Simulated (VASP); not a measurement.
TiSi (CsCl type), 2 atoms in the cell. Symmetry: Pm-3m, No. 221, cubic system. Conventional cell: a = 2.949 Å, b = 2.949 Å, c = 2.949 Å, α = 90.00°, β = 90.00°, γ = 90.00°. Ti (site symmetry m-3m) has 8 Si at 2.55 Å and 6 Ti at 2.95 Å within 3.4 Å. Within 3.4 Å of Si (site symmetry m-3m) lie 8 Ti at 2.55 Å and 6 Si at 2.95 Å. 

| Item | Value |
| --- | --- |
| Program | VASP 6.6.1 |
| Task | relaxation of cell and atoms |
| Functional | PBE |
| Potentials or basis | VASP PAW PBE potentials, release 64 (Ti_sv, Si) |
| Cutoff | 500 eV |
| k mesh | 14 × 14 × 14 |
| Occupations | fermi-dirac, width 0.05 eV |
| Spin | no spin polarisation |
| Dipole correction | no |
| Further INCAR settings | ALGO = Normal; EDIFF = 1e-07; IBRION = 2; EDIFFG = -0.005; NSW = 60; ISIF = 3 |

Potentials or basis: VASP PAW PBE potentials, release 64 (Ti_sv, Si).

Launch:

```console
$ cat potpaw_PBE.64/Ti_sv/POTCAR potpaw_PBE.64/Si/POTCAR > POTCAR
$ mpirun -np 1 vasp_std > vasp.out
```

Hardware: 1 thread of Intel(R) Xeon(R) Processor (Emerald Rapids), with other jobs on the host.

Question: Estimate the wall time of this run.

Answer: Run time: 2.6 min on 1 thread of Intel(R) Xeon(R) Processor (Emerald Rapids), on a shared host, peak memory 0.17 GiB. Counts: scf iterations 55, k points 120, ion steps 4.
